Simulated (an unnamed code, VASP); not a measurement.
## Na3BrO in VASP and in the unnamed code

File INCAR:

```
SYSTEM = Na3BrO
PREC     = Accurate       ! precision mode
ENCUT    = 600            ! plane-wave cutoff, eV
EDIFF    = 1E-7           ! SCF threshold, eV
ISMEAR   = 0              ! smearing method
SIGMA    = 0.01           ! smearing width, eV
LREAL    = .False.        ! projectors in reciprocal space
LASPH    = .True.         ! aspherical terms in the spheres
NELM     = 120            ! most SCF steps
ALGO     = Normal         ! electronic algorithm
ISIF     = 3              ! what is computed and relaxed
LWAVE    = .False.        ! write WAVECAR
LCHARG   = .False.        ! write CHGCAR
GGA      = CA             ! functional
IBRION   = 2              ! ionic algorithm
NSW      = 80             ! ionic steps
EDIFFG   = -0.01          ! ionic threshold
GGA_COMPAT= .False.      
NELMIN   = 4
```

Contents of KPOINTS:

```
Automatic mesh
0
Gamma
  4 4 4
  0 0 0
```

The input POSCAR:

```
Na3BrO
1.0
    4.5331300000      0.0000000000      0.0000000000
    0.0000000000      4.5331300000      0.0000000000
    0.0000000000      0.0000000000      4.5331300000
Na Br O
3 1 1
Direct
    0.0000000000      0.5000000000      0.5000000000
    0.5000000000      0.0000000000      0.5000000000
    0.5000000000      0.5000000000      0.0000000000
    0.0000000000      0.0000000000      0.0000000000
    0.5000000000      0.5000000000      0.5000000000
```

Input for the unnamed code:

```yaml
crystal:
  lattice:
    - [4.53313, 0.0, 0.0]
    - [0.0, 4.53313, 0.0]
    - [0.0, 0.0, 4.53313]
  atoms:
    - { symbol: Na, position: [0.0, 0.5, 0.5] }
    - { symbol: Na, position: [0.5, 0.0, 0.5] }
    - { symbol: Na, position: [0.5, 0.5, 0.0] }
    - { symbol: Br, position: [0.0, 0.0, 0.0] }
    - { symbol: O, position: [0.5, 0.5, 0.5] }
basis:
  ecutwfc: 420.0
kpoints:
  mp_grid:
    grid: [4, 4, 4]
hamiltonian:
  xc: lda
  dispersion: none
scf:
  occupations:
    method: fixed
relax:
  cell: {}
```

Alike in both runs: task relaxation of cell and atoms; functional LDA; k mesh 4 × 4 × 4; no spin polarisation.

|  | VASP | unnamed code |
| --- | --- | --- |
| version | VASP 6.6.1 | unnamed code |
| potentials or method | VASP PAW LDA potentials, release 64 (Na_pv, Br, O), cutoff 600 eV | plane waves, PAW |
| occupations | gaussian, width 0.01 eV | fixed |
| valence electrons in the cell | 34 | 40 |

The unnamed code gave:

* relaxed volume (Å³/atom): 17.56
* relaxed length of the cell vector where the two differ most in proportion (Å): 4.445

Problem. Estimate VASP's values.

Solution. Relaxed volume (Å³/atom): 17.61; relaxed length of the cell vector where the two differ most in proportion (Å): 4.449.

LDA's correlation is that of Perdew and Zunger in VASP and of Perdew and Wang (1992) in the unnamed code. VASP's potentials hold 34 valence electrons a cell and the unnamed code's 40, so a difference there can come from the potentials and not from the codes.
